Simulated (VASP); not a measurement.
Be4TeSe3:

```
CELL_PARAMETERS angstrom
3.81158 0.00000 0.00000
0.00000 3.81158 0.00000
0.00000 0.00000 10.80152
ATOMIC_POSITIONS crystal
Be 0.00000 0.00000 0.24707
Be 0.50000 0.50000 0.00000
Be 0.00000 0.00000 0.75293
Be 0.50000 0.50000 0.50000
Te 0.00000 0.00000 0.00000
Se 0.50000 0.50000 0.75039
Se 0.00000 0.00000 0.50000
Se 0.50000 0.50000 0.24961
```

The cell was generated, and may not be a known phase.

- Program: VASP 6.6.1
- Task: relaxation of cell and atoms
- Functional: PBE
- Potentials or basis: VASP PAW PBE potentials, release 64 (Be, Te, Se)
- Cutoff: 600 eV
- k mesh: 3 × 3 × 1
- Occupations: gaussian, width 0.15 eV
- Spin: no spin polarisation

At the start: pressure -9.8 GPa; volume 19.62 Å³/atom.

Question: How do energy, volume and symmetry change on relaxing?

Answer: Over 11 steps the energy falls by 170.1 meV/atom and the volume is 16.71 Å³/atom (-14.8 %); space group P4/mmm (No. 123, to 0.1 Å) before and after.

The path:
```
step  energy change (eV)  largest force (eV/Å)  pressure (GPa)  volume (Å³)
   1              0.0000                0.3912           -9.77       156.93
   2             -1.0459                0.7299            0.05       131.24
   3             -1.0492                0.7500            0.78       130.07
   4             -1.1700                0.6644            0.98       129.92
   5             -1.3042                0.3081            2.85       129.20
   6             -1.3079                0.3078            2.33       129.37
   7             -1.3089                0.3101            2.52       129.30
   8             -1.3426                0.1929           -1.32       136.44
   9             -1.3523                0.2272           -0.17       134.07
  10             -1.3585                0.1122           -0.10       133.88
  11             -1.3607                0.0386           -0.01       133.69
```

Final structure:
```yaml
crystal:
  lattice:
    - [3.77627, 0.00000, 0.00000]
    - [0.00000, 3.77627, 0.00000]
    - [0.00000, 0.00000, 9.37497]
  atoms:
    - { symbol: Be, position: [0.00000, 0.00000, 0.26436] }
    - { symbol: Be, position: [0.50000, 0.50000, 0.00000] }
    - { symbol: Be, position: [0.00000, 0.00000, 0.73564] }
    - { symbol: Be, position: [0.50000, 0.50000, 0.50000] }
    - { symbol: Te, position: [0.00000, 0.00000, 0.00000] }
    - { symbol: Se, position: [0.50000, 0.50000, 0.74140] }
    - { symbol: Se, position: [0.00000, 0.00000, 0.50000] }
    - { symbol: Se, position: [0.50000, 0.50000, 0.25860] }
```

Caveat: the k points lie up to 0.67 Å⁻¹ apart in the final cell; the relaxation stopped at a loose force limit of 0.08 eV/Å, so its end isn't a converged minimum.

Cost: the PBE cell relaxation behind this (8 atoms in its input) took 3.3 min of wall time on one MPI rank of Intel Xeon 8481C. The command was `mpirun -np 1 vasp_std > vasp.out`. The host was shared with other jobs.
